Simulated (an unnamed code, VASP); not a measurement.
AlCo in VASP and in the unnamed code

```
CELL_PARAMETERS angstrom
0.00000 0.00000 2.79375
2.79375 -2.79375 0.00000
2.79375 2.79375 0.00000
ATOMIC_POSITIONS crystal
Co 0.00000 0.00000 0.00000
Co 0.00000 0.50000 0.50000
Al 0.50000 0.50000 0.00000
Al 0.50000 0.00000 0.50000
```

Alike in both runs: task single point; functional LDA; k mesh 15 × 10 × 10; occupations fermi-dirac, width 0.05 eV; no spin polarisation.

|  | VASP | unnamed code |
| --- | --- | --- |
| version | VASP 6.6.1 | unnamed code |
| potentials or method | VASP PAW LDA potentials, release 64 (Co, Al), cutoff 520 eV | all-electron LAPW, scalar-relativistic |

VASP gave:

- pressure (GPa): 0.4

Q: What did the unnamed code give for the same quantities?

A: Pressure (GPa): -0.1.

LDA's correlation is that of Perdew and Zunger in VASP and of Perdew and Wang (1992) in the unnamed code. The unnamed code ran all-electron here, and VASP with PAW potentials.

How long it took:

- unnamed code: 30 s of wall time on 3 threads of an Arm Neoverse V1, started by `dft run input.yaml --threads 3 --pin off --max-ram 9216MiB --backend cpu --events-out ev --progress --plain --runs-dir out`.

Each time is that of a single run on a host shared with other jobs, which can slow it. A run may also have computed things that aren't shown. The unnamed code was a development build. These times show the scale of the cost.
